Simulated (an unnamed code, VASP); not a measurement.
**Si: VASP beside the unnamed code**

POSCAR

```
Si
1.0
   -2.6290009028      0.0000000000      0.0000000000
   -1.3145004514     -2.2767815684      0.0000000000
   -0.9858753386     -0.5691953921      9.9751962900
Si
4
Direct
   -0.2187500000     -0.2187500000      0.8750000000
   -0.0312500000     -0.0312500000      0.1250000000
   -0.0937500000     -0.0937500000      0.3750000000
   -0.1562500000     -0.1562500000      0.6250000000
```

Contents of INCAR.step1:

```
  PREC = Accurate
  ENCUT = 520
  ISMEAR = 0
  SIGMA = 0.15
  LREAL = F
  LASPH = T
  NELM = 60
  NBANDS = 16
  GGA = PE
  ALGO = Normal
  EDIFF = 1E-4
  LWAVE = T
  LCHARG = F
```

File INCAR.step2:

```
  PREC = Accurate
  ENCUT = 520
  EDIFF = 1E-7
  ISMEAR = 0
  SIGMA = 0.15
  LREAL = F
  LASPH = T
  NELM = 60
  ALGO = Normal
  ISIF = 2
  LWAVE = F
  LCHARG = F
  METAGGA = R2SCAN
  LMIXTAU = T
  NBANDS = 16
  ISTART = 1
```

KPOINTS

```
regular mesh
0
Gamma
  26 26 6
```

Input for the unnamed code:

```yaml
crystal:
  lattice:
    - [-2.6290009028, 0.0, 0.0]
    - [-1.3145004514, -2.2767815684, 0.0]
    - [-0.9858753386, -0.5691953921, 9.97519629]
  atoms:
    - { symbol: Si, position: [-0.21875, -0.21875, 0.875] }
    - { symbol: Si, position: [-0.03125, -0.03125, 0.125] }
    - { symbol: Si, position: [-0.09375, -0.09375, 0.375] }
    - { symbol: Si, position: [-0.15625, -0.15625, 0.625] }
basis:
  ecutwfc: 500
kpoints:
  mp_grid: { grid: [26, 26, 6] }
hamiltonian:
  xc: r2scan
scf:
  occupations: { method: gaussian, width: 0.15 }
output:
  forces: true
  stress: true
  eigenvalues: true
  write_density: true
  write_potential: true
  elf: true
  volumetric_format: npy
```

Alike in both runs: task single point; functional r2SCAN; k mesh 26 × 26 × 6; occupations gaussian, width 0.15 eV; no spin polarisation.

```csv
,VASP,unnamed code
version,VASP 6.6.1,unnamed code
potentials or method,"VASP PAW PBE potentials, release 64 (Si)","scalar-relativistic, plane waves, PAW"
plane-wave cutoff (eV),520,500
valence electrons in the cell,16,16
```

```tsv
	VASP	unnamed code	unnamed code less VASP
gap on the k mesh at the Fermi level (eV)	none	none	-
pressure (GPa)	-1.1	-1.1	+0.05
traceless stress, the component that is largest in VASP (GPa)	2.46	2.43	-0.028
rms of the force components (eV/Å)	0.099	0.099	-0.0003
```

VASP's potentials were made for PBE, not for r2SCAN. Atom by atom the forces differ by 0.003 eV/Å (rms over components). A gap of «none» marks a metal or a gap that the smearing closes.

Time and hardware:

- unnamed code: 34 s of wall time on 2 threads of an AMD EPYC 9R45 (Zen 5), started by `dft run input.yaml --threads 2 --pin off --max-ram 5120MiB --backend cpu --events-out ev --progress --plain --runs-dir out`.

Each time is that of a single run on a shared host, so it is rough. A time includes anything else that the run computed. The unnamed code was a development build. These times show the scale of the cost.
